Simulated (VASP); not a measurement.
# Pb in VASP: single point with PBE+D3(BJ)

Aim: the single point of Pb with PBE+D3(BJ).

All numbers are computed with VASP 6.6.1; they aren't measurements. Logs are shortened: lines on timing, memory, paths and dates and some standing lists are left out, and cuts for length are marked.

### Step 1. The cell of the first run

The cell holds a slab with vacuum, 3 atoms: a = 3.507 Å, b = 3.507 Å, c = 25.506 Å, α = 90.00°, β = 90.00°, γ = 120.00°.

### Step 2. Single point, PBE+D3(BJ)

Input file INCAR:

```
SYSTEM = Pb
PREC = Accurate
ENCUT = 400
EDIFF = 1E-6
ISMEAR = 1
SIGMA = 0.1
LREAL = .FALSE.
LASPH = .TRUE.
NELM = 120
ALGO = Normal
ISIF = 2
LWAVE = .FALSE.
LCHARG = .FALSE.
LDIPOL = .TRUE.
IDIPOL = 3
DIPOL = 0.5 0.5 0.381
GGA = PE
IVDW = 12
NBANDS = 28
GGA_COMPAT = .FALSE.
NELMDL = -8
```

Input file KPOINTS:

```
Automatic mesh
0
G
  12 12 1
  0 0 0
```

Input file POSCAR:

```
Pb
1.0
    3.5065460140      0.0000000000      0.0000000000
   -1.7532730070      3.0367579276      0.0000000000
    0.0000000000      0.0000000000     25.5061921965
Pb
3
Direct
    0.0000000000      0.0000000000      0.2744431605
    0.6666666667      0.3333333333      0.3792625214
    0.3333333333      0.6666666667      0.4902562752
```

Potentials or basis: VASP PAW PBE potentials, release 64 (Pb_d).

Run with:

```
> cat potpaw_PBE.64/Pb_d/POTCAR > POTCAR
> mpirun -np 1 vasp_std > vasp.out
```

OUTCAR:

```text
SYSTEM = Pb
   PREC = Accurate
   ENCUT = 400
   EDIFF = 1E-6
   ISMEAR = 1
   LREAL = .FALSE.
   LASPH = .TRUE.
   NELM = 120
   ISIF = 2
   GGA = PE
   IVDW = 12
   NELMDL = -8
 IVDW          = 12

 ion  position               nearest neighbor table
   1  0.000  0.000  0.274-   2 3.35   2 3.35   2 3.35
   2  0.667  0.333  0.379-   1 3.35   1 3.35   1 3.35   3 3.48   3 3.48   3 3.48
   3  0.333  0.667  0.490-   2 3.48   2 3.48   2 3.48

  LATTYP: Found a hexagonal cell.
 ALAT       =     3.5065460140
 C/A-ratio  =     7.2738792232

  Lattice vectors:

 A1 = (   3.5065460140,   0.0000000000,   0.0000000000)
 A2 = (  -1.7532730070,   3.0367579276,   0.0000000000)
 A3 = (   0.0000000000,   0.0000000000,  25.5061921965)

Analysis of symmetry for initial positions (statically):
=====================================================================
 Subroutine PRICEL returns:
 Original cell was already a primitive cell.

 Routine SETGRP: Setting up the symmetry group for a
 hexagonal supercell.

 Subroutine GETGRP returns: Found  6 space group operations
 (whereof  6 operations were pure point group operations)
 out of a pool of 24 trial point group operations.

The static configuration has the point symmetry C_3v.

Analysis of symmetry for dynamics (positions and initial velocities):
=====================================================================
 Subroutine PRICEL returns:
 Original cell was already a primitive cell.

 Routine SETGRP: Setting up the symmetry group for a
 hexagonal supercell.

 Subroutine GETGRP returns: Found  6 space group operations
 (whereof  6 operations were pure point group operations)
 out of a pool of 24 trial point group operations.

The dynamic configuration has the point symmetry C_3v.

 Subroutine INISYM returns: Found  6 space group operations
 (whereof  6 operations are pure point group operations),
 and found     1 'primitive' translations

----------------------------------------------------------------------------------------

                                     Primitive cell

  volume of cell :     271.6035

  direct lattice vectors                    reciprocal lattice vectors
     3.506546014  0.000000000  0.000000000     0.285180915  0.164649278  0.000000000
    -1.753273007  3.036757928  0.000000000     0.000000000  0.329298556  0.000000000
     0.000000000  0.000000000 25.506192196     0.000000000  0.000000000  0.039206166

  length of vectors
     3.506546014  3.506546014 25.506192196     0.329298556  0.329298556  0.039206166

  position of ions in fractional coordinates (direct lattice)
     0.000000000  0.000000000  0.274443160
     0.666666667  0.333333333  0.379262521
     0.333333333  0.666666667  0.490256275

  ion indices of the primitive-cell ions
   primitive index   ion index
                 1           1
                 2           2
                 3           3

----------------------------------------------------------------------------------------

 KPOINTS: Automatic mesh

Automatic generation of k-mesh.
 Grid dimensions read from file:
 generate k-points for:   12   12    1

 Generating k-lattice:

  Cartesian coordinates                     Fractional coordinates (reciprocal lattice)
     0.023765076  0.013720773  0.000000000     0.083333333 -0.000000000  0.000000000
     0.000000000  0.027441546  0.000000000     0.000000000  0.083333333  0.000000000
     0.000000000  0.000000000  0.039206166     0.000000000  0.000000000  1.000000000

  Length of vectors
     0.027441546  0.027441546  0.039206166

  Shift w.r.t. Gamma in fractional coordinates (k-lattice)
     0.000000000  0.000000000  0.000000000

 Subroutine IBZKPT returns following result:
 ===========================================

 Found     19 irreducible k-points:

 Following reciprocal coordinates:
            Coordinates               Weight
  0.000000  0.000000  0.000000      1.000000
  0.083333 -0.000000  0.000000      6.000000
  0.166667 -0.000000  0.000000      6.000000
  0.250000 -0.000000  0.000000      6.000000
  0.333333 -0.000000  0.000000      6.000000
  0.416667 -0.000000  0.000000      6.000000
[... 11 lines left out ...]
  0.333333  0.250000  0.000000     12.000000
  0.333333  0.333333  0.000000      2.000000
   k-points           NKPTS =     19   k-points in BZ     NKDIM =     19   number of bands    NBANDS=     28
   number of dos      NEDOS =    301   number of ions     NIONS =      3
   total plane-waves  NPLWV =  96768
   dimension x,y,z NGX =    24 NGY =   24 NGZ =  168
   dimension x,y,z NGXF=    48 NGYF=   48 NGZF=  336
   ions per type =               3
   NGX,Y,Z   is equivalent  to a cutoff of  11.38, 11.38, 10.95 a.u.
   NGXF,Y,Z  is equivalent  to a cutoff of  22.76, 22.76, 21.90 a.u.
 SYSTEM =  Pb
   PREC   = accura    normal or accurate (medium, high low for compatibility)
   ISTART =      0    job   : 0-new  1-cont  2-samecut
   ICHARG =      2    charge: 1-file 2-atom 10-const
   ISPIN  =      1    spin polarized calculation?
   LNONCOLLINEAR =      F non collinear calculations
   LSORBIT =      F    spin-orbit coupling
   LASPH  =      T    aspherical Exc in radial PAW
   ENCUT  =  400.0 eV  29.40 Ry    5.42 a.u.   5.72  5.72 41.59*2*pi/ulx,y,z
   NELM   =    120;   NELMIN=  2; NELMDL= -8     # of ELM steps
   EDIFF  = 0.1E-05   stopping-criterion for ELM
   LREAL  =      F    real-space projection
   EDIFFG = 0.1E-04   stopping-criterion for IOM
   NSW    =      0    number of steps for IOM
   IBRION =     -1    ionic relax: 0-MD 1-quasi-New 2-CG
   NFREE  =      0    steps in history (QN), initial steepest desc. (CG)
   ISIF   =      2    stress and relaxation
   ISYM   =      2    0-nonsym 1-usesym 2-fastsym
   POTIM  = 0.5000    time-step for ionic-motion
   TEBEG  =    0.0;   TEEND  =   0.0 temperature during run
   PSTRESS=    0.0 pullay stress
   NELECT =      42.0000    total number of electrons
   NUPDOWN=      -1.0000    fix difference up-down
   EMIN   =  10.00;   EMAX   =-10.00  energy-range for DOS
   EFERMI =   0.00;   METHOD = LEGACY
   ISMEAR =     1;   SIGMA  =   0.10  broadening in eV -4-tet -1-fermi 0-gaus
   EFERMI_NEDOS =   21; number of points for ismear=-14 and -15
   IALGO  =     38    algorithm
   IMIX   =      4    mixing-type and parameters
     AMIX     =   0.40;   BMIX     =  1.00
     AMIX_MAG =   1.60;   BMIX_MAG =  1.00
  volume/ion in A,a.u.               =      90.53       610.96
  Fermi-wavevector in a.u.,A,eV,Ry     =   0.878711  1.660523 10.505512  0.772133
  Thomas-Fermi vector in A             =   1.998835
   LORBIT       =      0    0 simple, 1 ext, 2 COOP (PROOUT), +10 PAW based schemes
   GGA     = PE    functional components
   LHFCALC =     F    Hartree Fock is set to
   AEXX    =    0.0000 exact exchange contribution
   IVDW    =    12    specifies the selected vdW correction
   LEPSILON=     F    determine dielectric tensor
   LRPA    =     F    only Hartree local field effects (RPA)
 non-spin polarized calculation
 Methfessel and Paxton  Order N= 1 SIGMA  =   0.10
  energy-cutoff  :      400.00
  volume of cell :      271.60
 maximum number of plane-waves:      4964
 NGX is ok and might be reduce to    24

 dipolmoment           0.000000      0.000000      0.025096 electrons x Angstroem

 number of electron      42.0000019 magnetization

 dipolmoment           0.000000      0.000000     -0.002615 electrons x Angstroem

 Free energy of the ion-electron system (eV)
  ---------------------------------------------------
  ext. energy  EPLUGINS =         0.00000000
  ---------------------------------------------------
  free energy    TOTEN  =       -10.21070414 eV

  energy without entropy =      -10.20053616  energy(sigma->0) =      -10.20731481

 E-fermi :  -0.1206     XC(G=0):  -4.0140

 val. band max:       -0.1221487132   @ k =   0.3333   0.0833   0.0000
 cond. band min:      -0.1170299088   @ k =   0.4167   0.1667   0.0000
 fundamental gap:      0.0051188045
 Fermi energy:        -0.1205806168

 k-point     1 :       0.0000    0.0000    0.0000
  band No.  band energies     occupation
      1     -17.1923      2.00000
      2     -17.1797      2.00000
      3     -17.1371      2.00000
      4     -17.1371      2.00000
      5     -17.1156      2.00000
      6     -17.1156      2.00000
[... 20 lines left out ...]
     27       5.6425      0.00000
     28       5.7896      0.00000

 k-point     2 :       0.0833   -0.0000    0.0000
  band No.  band energies     occupation
      1     -17.1837      2.00000
      2     -17.1772      2.00000
      3     -17.1374      2.00000
      4     -17.1238      2.00000
      5     -17.1214      2.00000
      6     -17.1001      2.00000
[... 20 lines left out ...]
     27       5.2049      0.00000
     28       5.6662      0.00000

 k-point     3 :       0.1667   -0.0000    0.0000
  band No.  band energies     occupation
      1     -17.1894      2.00000
      2     -17.1734      2.00000
      3     -17.1304      2.00000
      4     -17.1183      2.00000
      5     -17.0972      2.00000
      6     -17.0897      2.00000
[... 20 lines left out ...]
     27       4.5451      0.00000
     28       4.6427      0.00000

 k-point     4 :       0.2500   -0.0000    0.0000
  band No.  band energies     occupation
      1     -17.2164      2.00000
      2     -17.1870      2.00000
      3     -17.1341      2.00000
      4     -17.1122      2.00000
      5     -17.0904      2.00000
      6     -17.0807      2.00000
[... 423 lines left out ...]
     27       4.1883      0.00000
     28       5.7345      0.00000

 k-point    18 :       0.3333    0.2500    0.0000
  band No.  band energies     occupation
      1     -17.1943      2.00000
      2     -17.1684      2.00000
      3     -17.1413      2.00000
      4     -17.1105      2.00000
      5     -17.0972      2.00000
      6     -17.0768      2.00000
[... 20 lines left out ...]
     27       3.5957      0.00000
     28       5.9400      0.00000

 k-point    19 :       0.3333    0.3333    0.0000
  band No.  band energies     occupation
      1     -17.1821      2.00000
      2     -17.1639      2.00000
      3     -17.1628      2.00000
      4     -17.0915      2.00000
      5     -17.0685      2.00000
      6     -17.0552      2.00000
[... 20 lines left out ...]
     27       2.9022      0.00000
     28       6.4379      0.00000

------------------------ aborting loop because EDIFF is reached ----------------------------------------

 vacuum level on the upper side and lower side of the slab       (xc-potential included)        -0.254        -0.212

 Edisp (eV)   -0.88098

 E8    (eV) :    -0.4643

  FORCE on cell =-STRESS in cart. coord.  units (eV):
  Direction    XX          YY          ZZ          XY          YZ          ZX
  --------------------------------------------------------------------------------------
  -------------------------------------------------------------------------------------
  Total      -0.35580    -0.35580     0.15418     0.00000     0.00000     0.00000
  in kB      -2.09884    -2.09884     0.90948     0.00000     0.00000     0.00000
  external pressure =       -1.10 kB  Pullay stress =        0.00 kB

 VOLUME and BASIS-vectors are now :
 -----------------------------------------------------------------------------
  energy-cutoff  :      400.00
  volume of cell :      271.60
      direct lattice vectors                 reciprocal lattice vectors
     3.506546014  0.000000000  0.000000000     0.285180915  0.164649278  0.000000000
    -1.753273007  3.036757928  0.000000000     0.000000000  0.329298556  0.000000000
     0.000000000  0.000000000 25.506192196     0.000000000  0.000000000  0.039206166

 POSITION                                       TOTAL-FORCE (eV/Angst)
 -----------------------------------------------------------------------------------
      0.00000      0.00000      7.00000         0.000000     -0.000000     -0.173362
      1.75327      1.01225      9.67354        -0.000000      0.000000      0.262902
     -0.00000      2.02451     12.50457         0.000000      0.000000     -0.089540
 -----------------------------------------------------------------------------------
    total drift:                                0.000000     -0.000000      0.000144

  FREE ENERGIE OF THE ION-ELECTRON SYSTEM (eV)
  ---------------------------------------------------
  free  energy   TOTEN  =       -11.0916890080 eV

  energy  without entropy=      -11.0815210349  energy(sigma->0) =      -11.08829968

 vacuum level on the upper side and lower side of the slab         3.487         3.530
```

Run time: 3.8 min. Hardware: 1 thread of Intel Xeon 8481C, shared host; peak memory 0.31 GiB.

What came out:

```yaml
Free_energy: -11.0917 eV
Largest_force: 0.263 eV/Å
Band_gap_on_the_k_mesh: zero (bands 21 and 22 overlap by 3.55 eV)
Dispersion_energy_per_atom: -0.294 eV
```

Forces in eV/Å, atoms in the order of the input:
```
Pb   0.000  0.000 -0.173
Pb   0.000  0.000  0.263
Pb   0.000  0.000 -0.090
```

Caveat: spin-orbit coupling is left out, which moves the levels of the heavy elements.
